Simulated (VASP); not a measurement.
# Tc3C (Fm-3m) in VASP: relaxation of cell and atoms with LDA

Aim: the relaxation of cell and atoms of Tc3C with LDA.

All numbers are computed with VASP 6.6.1; they aren't measurements. Logs are shortened: lines on timing, memory, paths and dates and some standing lists are left out, and cuts for length are marked.

## Step 1: The cell of the first run

Symmetry: Fm-3m, No. 225, cubic system. Conventional cell: a = 5.776 Å, b = 5.776 Å, c = 5.776 Å, α = 90.00°, β = 90.00°, γ = 90.00°. C (site symmetry m-3m) has 14 Tc at 2.50 to 2.89 Å within 3.3 Å. Tc (site symmetry m-3m) has 8 Tc at 2.50 Å and 6 C at 2.89 Å within 3.3 Å. Tc (site symmetry -43m) has 4 C at 2.50 Å and 10 Tc at 2.50 to 2.89 Å within 3.3 Å.

## Step 2: Relaxation of cell and atoms, LDA

File INCAR:

```
SYSTEM = Tc3C
  PREC = Accurate
  ENCUT = 600
  EDIFF = 1E-7
  ISMEAR = 1
  SIGMA = 0.05
  LREAL = .FALSE.
  LASPH = .TRUE.
  NELM = 100
  ALGO = Normal
  ISIF = 3
  LWAVE = .FALSE.
  LCHARG = .FALSE.
  GGA = CA
  IBRION = 2
  NSW = 80
  EDIFFG = -0.02
```

File KPOINTS:

```
Automatic mesh
0
G
  7 7 7
  0 0 0
```

File POSCAR:

```
Tc3C
1.0
    0.0000000000      2.8879178764      2.8879178764
    2.8879178764      0.0000000000      2.8879178764
    2.8879178764      2.8879178764      0.0000000000
C Tc
1 3
Direct
    0.0000000000      0.0000000000      0.0000000000
    0.5000000000      0.5000000000      0.5000000000
    0.2500000000      0.2500000000      0.2500000000
    0.7500000000      0.7500000000      0.7500000000
```

Potentials or basis: VASP PAW LDA potentials, release 64 (C, Tc_pv).

Command:

```bash
> cat potpaw_LDA.64/C/POTCAR potpaw_LDA.64/Tc_pv/POTCAR > POTCAR
> mpirun -np 1 vasp_std > vasp.out
```

OUTCAR:

```text
SYSTEM = Tc3C
   PREC = Accurate
   ENCUT = 600
   EDIFF = 1E-7
   ISMEAR = 1
   LREAL = .FALSE.
   LASPH = .TRUE.
   NELM = 100
   ISIF = 3
   GGA = CA
   IBRION = 2
   NSW = 80
   EDIFFG = -0.02

 ion  position               nearest neighbor table
   1  0.000  0.000  0.000-   4 2.50   4 2.50   4 2.50   3 2.50   4 2.50   3 2.50   3 2.50   3 2.50

   2  0.500  0.500  0.500-   3 2.50   3 2.50   3 2.50   3 2.50   4 2.50   4 2.50   4 2.50   4 2.50

   3  0.250  0.250  0.250-   1 2.50   1 2.50   1 2.50   1 2.50   2 2.50   2 2.50   2 2.50   2 2.50
                             4 2.89   4 2.89   4 2.89   4 2.89   4 2.89   4 2.89
   4  0.750  0.750  0.750-   2 2.50   2 2.50   2 2.50   1 2.50   2 2.50   1 2.50   1 2.50   1 2.50
                             3 2.89   3 2.89   3 2.89   3 2.89   3 2.89   3 2.89

  LATTYP: Found a face centered cubic cell.
 ALAT       =     5.7758357528

  Lattice vectors:

 A1 = (   0.0000000000,   2.8879178764,   2.8879178764)
 A2 = (   2.8879178764,   0.0000000000,   2.8879178764)
 A3 = (   2.8879178764,   2.8879178764,   0.0000000000)

Analysis of symmetry for initial positions (statically):
=====================================================================
 Subroutine PRICEL returns:
 Original cell was already a primitive cell.

 Routine SETGRP: Setting up the symmetry group for a
 face centered cubic supercell.

 Subroutine GETGRP returns: Found 48 space group operations
 (whereof 48 operations were pure point group operations)
 out of a pool of 48 trial point group operations.

The static configuration has the point symmetry O_h .

Analysis of symmetry for dynamics (positions and initial velocities):
=====================================================================
 Subroutine PRICEL returns:
 Original cell was already a primitive cell.

 Routine SETGRP: Setting up the symmetry group for a
 face centered cubic supercell.

 Subroutine GETGRP returns: Found 48 space group operations
 (whereof 48 operations were pure point group operations)
 out of a pool of 48 trial point group operations.

The dynamic configuration has the point symmetry O_h .

 Subroutine INISYM returns: Found 48 space group operations
 (whereof 48 operations are pure point group operations),
 and found     1 'primitive' translations

----------------------------------------------------------------------------------------

                                     Primitive cell

  volume of cell :      48.1709

  direct lattice vectors                    reciprocal lattice vectors
     0.000000000  2.887917876  2.887917876    -0.173135117  0.173135117  0.173135117
     2.887917876  0.000000000  2.887917876     0.173135117 -0.173135117  0.173135117
     2.887917876  2.887917876  0.000000000     0.173135117  0.173135117 -0.173135117

  length of vectors
     4.084132628  4.084132628  4.084132628     0.299878820  0.299878820  0.299878820

  position of ions in fractional coordinates (direct lattice)
     0.000000000  0.000000000  0.000000000
     0.500000000  0.500000000  0.500000000
     0.250000000  0.250000000  0.250000000
     0.750000000  0.750000000  0.750000000

  ion indices of the primitive-cell ions
   primitive index   ion index
                 1           1
                 2           2
                 3           3
                 4           4

----------------------------------------------------------------------------------------

 KPOINTS: Automatic mesh

Automatic generation of k-mesh.
 Grid dimensions read from file:
 generate k-points for:    7    7    7

 Generating k-lattice:

  Cartesian coordinates                     Fractional coordinates (reciprocal lattice)
    -0.024733588  0.024733588  0.024733588     0.142857143  0.000000000  0.000000000
     0.024733588 -0.024733588  0.024733588     0.000000000  0.142857143  0.000000000
     0.024733588  0.024733588 -0.024733588     0.000000000  0.000000000  0.142857143

  Length of vectors
     0.042839831  0.042839831  0.042839831

  Shift w.r.t. Gamma in fractional coordinates (k-lattice)
     0.000000000  0.000000000  0.000000000

 Subroutine IBZKPT returns following result:
 ===========================================

 Found     20 irreducible k-points:

 Following reciprocal coordinates:
            Coordinates               Weight
  0.000000  0.000000  0.000000      1.000000
  0.142857  0.000000  0.000000      8.000000
  0.285714  0.000000  0.000000      8.000000
  0.428571  0.000000  0.000000      8.000000
  0.142857  0.142857  0.000000      6.000000
  0.285714  0.142857  0.000000     24.000000
[... 12 lines left out ...]
 -0.428571  0.428571  0.142857     24.000000
 -0.285714  0.428571  0.142857     24.000000
   k-points           NKPTS =     20   k-points in BZ     NKDIM =     20   number of bands    NBANDS=     25
   number of dos      NEDOS =    301   number of ions     NIONS =      4
   total plane-waves  NPLWV =  46656
   dimension x,y,z NGX =    36 NGY =   36 NGZ =   36
   dimension x,y,z NGXF=    72 NGYF=   72 NGZF=   72
   ions per type =               1   3
   NGX,Y,Z   is equivalent  to a cutoff of  14.65, 14.65, 14.65 a.u.
   NGXF,Y,Z  is equivalent  to a cutoff of  29.31, 29.31, 29.31 a.u.
 SYSTEM =  Tc3C
   PREC   = accura    normal or accurate (medium, high low for compatibility)
   ISTART =      0    job   : 0-new  1-cont  2-samecut
   ICHARG =      2    charge: 1-file 2-atom 10-const
   ISPIN  =      1    spin polarized calculation?
   LNONCOLLINEAR =      F non collinear calculations
   LSORBIT =      F    spin-orbit coupling
   LASPH  =      T    aspherical Exc in radial PAW
   ENCUT  =  600.0 eV  44.10 Ry    6.64 a.u.   8.16  8.16  8.16*2*pi/ulx,y,z
   NELM   =    100;   NELMIN=  2; NELMDL= -5     # of ELM steps
   EDIFF  = 0.1E-06   stopping-criterion for ELM
   LREAL  =      F    real-space projection
   EDIFFG = -.2E-01   stopping-criterion for IOM
   NSW    =     80    number of steps for IOM
   IBRION =      2    ionic relax: 0-MD 1-quasi-New 2-CG
   NFREE  =      1    steps in history (QN), initial steepest desc. (CG)
   ISIF   =      3    stress and relaxation
   ISYM   =      2    0-nonsym 1-usesym 2-fastsym
   POTIM  = 0.5000    time-step for ionic-motion
   TEBEG  =    0.0;   TEEND  =   0.0 temperature during run
   PSTRESS=    0.0 pullay stress
   NELECT =      43.0000    total number of electrons
   NUPDOWN=      -1.0000    fix difference up-down
   EMIN   =  10.00;   EMAX   =-10.00  energy-range for DOS
   EFERMI =   0.00;   METHOD = LEGACY
   ISMEAR =     1;   SIGMA  =   0.05  broadening in eV -4-tet -1-fermi 0-gaus
   EFERMI_NEDOS =   21; number of points for ismear=-14 and -15
   IALGO  =     38    algorithm
   IMIX   =      4    mixing-type and parameters
     AMIX     =   0.40;   BMIX     =  1.00
     AMIX_MAG =   1.60;   BMIX_MAG =  1.00
  volume/ion in A,a.u.               =      12.04        81.27
  Fermi-wavevector in a.u.,A,eV,Ry     =   1.576290  2.978756 33.806266  2.484690
  Thomas-Fermi vector in A             =   2.677145
   LORBIT       =      0    0 simple, 1 ext, 2 COOP (PROOUT), +10 PAW based schemes
   GGA     = CA    functional components
   LHFCALC =     F    Hartree Fock is set to
   AEXX    =    0.0000 exact exchange contribution
   IVDW    =     0    specifies the selected vdW correction
   LEPSILON=     F    determine dielectric tensor
   LRPA    =     F    only Hartree local field effects (RPA)
 conjugate gradient relaxation of ions
 non-spin polarized calculation
 Methfessel and Paxton  Order N= 1 SIGMA  =   0.05
  energy-cutoff  :      600.00
  volume of cell :       48.17
 maximum number of plane-waves:      1639
 NGX is ok and might be reduce to    36

--------------------------------------- Ionic step        1  -------------------------------------------

 number of electron      42.9999999 magnetization

 Free energy of the ion-electron system (eV)
  ---------------------------------------------------
  ext. energy  EPLUGINS =         0.00000000
  ---------------------------------------------------
  free energy    TOTEN  =       -40.77262241 eV

  energy without entropy =      -40.77106762  energy(sigma->0) =      -40.77210415

------------------------ aborting loop because EDIFF is reached ----------------------------------------

  FORCE on cell =-STRESS in cart. coord.  units (eV):
  Direction    XX          YY          ZZ          XY          YZ          ZX
  --------------------------------------------------------------------------------------
  -------------------------------------------------------------------------------------
  Total        0.2408547      0.2408547      0.2408547      0.0000000      0.0000000      0.0000000
  in kB        8.0108963      8.0108963      8.0108963      0.0000000      0.0000000      0.0000000
  external PRESSURE =       8.0108963 kB  Pullay stress =       0.0000000 kB

 VOLUME and BASIS-vectors are now :
 -----------------------------------------------------------------------------
  energy-cutoff  :      600.00
  volume of cell :       48.17
      direct lattice vectors                 reciprocal lattice vectors
     0.000000000  2.887917876  2.887917876    -0.173135117  0.173135117  0.173135117
     2.887917876  0.000000000  2.887917876     0.173135117 -0.173135117  0.173135117
     2.887917876  2.887917876  0.000000000     0.173135117  0.173135117 -0.173135117
[... 39 lines left out ...]
 POSITION                                       TOTAL-FORCE (eV/Angst)
 -----------------------------------------------------------------------------------
      0.00000      2.89631      2.89631        -0.000000      0.000000     -0.000000
      2.89631      2.89631      2.89631        -0.000000      0.000000     -0.000000
      1.44815      1.44815      1.44815         0.000000      0.000000      0.000000
      4.34446      4.34446      4.34446        -0.000000     -0.000000      0.000000
 -----------------------------------------------------------------------------------
    total drift:                                0.000000      0.000000      0.000000

  FREE ENERGIE OF THE ION-ELECTRON SYSTEM (eV)
  ---------------------------------------------------
  free  energy   TOTEN  =       -40.7710958812 eV

  energy  without entropy=      -40.7695900550  energy(sigma->0) =      -40.77059394

--------------------------------------- Ionic step        3  -------------------------------------------

 number of electron      43.0000000 magnetization

 Free energy of the ion-electron system (eV)
  ---------------------------------------------------
  ext. energy  EPLUGINS =         0.00000000
  ---------------------------------------------------
  free energy    TOTEN  =       -40.77292481 eV

  energy without entropy =      -40.77138633  energy(sigma->0) =      -40.77241198

 E-fermi :  12.8786     XC(G=0): -14.0288

 val. band max:       12.8739090814   @ k =   0.2857   0.1429   0.0000
 cond. band min:      12.8842608598   @ k =  -0.4286   0.4286   0.1429
 fundamental gap:      0.0103517783
 Fermi energy:        12.8785882942

 k-point     1 :       0.0000    0.0000    0.0000
  band No.  band energies     occupation
      1     -26.5960      2.00000
      2     -26.5960      2.00000
      3     -26.5960      2.00000
      4     -26.1889      2.00000
      5     -26.1889      2.00000
      6     -26.1889      2.00000
[... 17 lines left out ...]
     24      14.3606      0.00000
     25      15.0807      0.00000
[... 552 lines left out ...]
 POSITION                                       TOTAL-FORCE (eV/Angst)
 -----------------------------------------------------------------------------------
      0.00000      0.00000      0.00000        -0.000000     -0.000000      0.000000
      2.89035      2.89035      2.89035        -0.000000     -0.000000      0.000000
      1.44517      1.44517      1.44517         0.000000      0.000000      0.000000
      4.33552      4.33552      4.33552        -0.000000     -0.000000     -0.000000
 -----------------------------------------------------------------------------------
    total drift:                                0.000000      0.000000      0.000000

  FREE ENERGIE OF THE ION-ELECTRON SYSTEM (eV)
  ---------------------------------------------------
  free  energy   TOTEN  =       -40.7729248101 eV

  energy  without entropy=      -40.7713863272  energy(sigma->0) =      -40.77241198

 reached required accuracy - stopping structural energy minimisation
```

Run time: 3.1 min. Hardware: 1 thread of Oxide Virtual Turin-like, shared host; peak memory 0.14 GiB.

What came out:

```
Free energy                           : -40.7729 eV
Relaxed volume                        : 12.07 Å³/atom
Relaxed cell                          : a = 4.088 Å, b = 4.088 Å, c = 4.088 Å, α = 60.00°, β = 60.00°, γ = 60.00°
Space group after relaxing (to 0.1 Å) : Fm-3m (No. 225)
Energy gained by relaxing             : 0.1 meV/atom
Ionic steps                           : 3
Pressure after relaxing               : 0.0 GPa
Band gap on the k mesh                : zero (an odd number of electrons rules out a gap without spin polarisation)
```

Step by step:
```csv
step,energy change (eV),largest force (eV/Å),pressure (GPa),volume (Å³)
1,0.0000,0.0000,0.80,48.17
2,0.0015,0.0000,-1.95,48.59
3,-0.0003,0.0000,-0.01,48.29
```

Final structure:
```
CELL_PARAMETERS angstrom
0.00000 2.89035 2.89035
2.89035 0.00000 2.89035
2.89035 2.89035 0.00000
ATOMIC_POSITIONS crystal
C 0.00000 0.00000 0.00000
Tc 0.50000 0.50000 0.50000
Tc 0.25000 0.25000 0.25000
Tc 0.75000 0.75000 0.75000
```
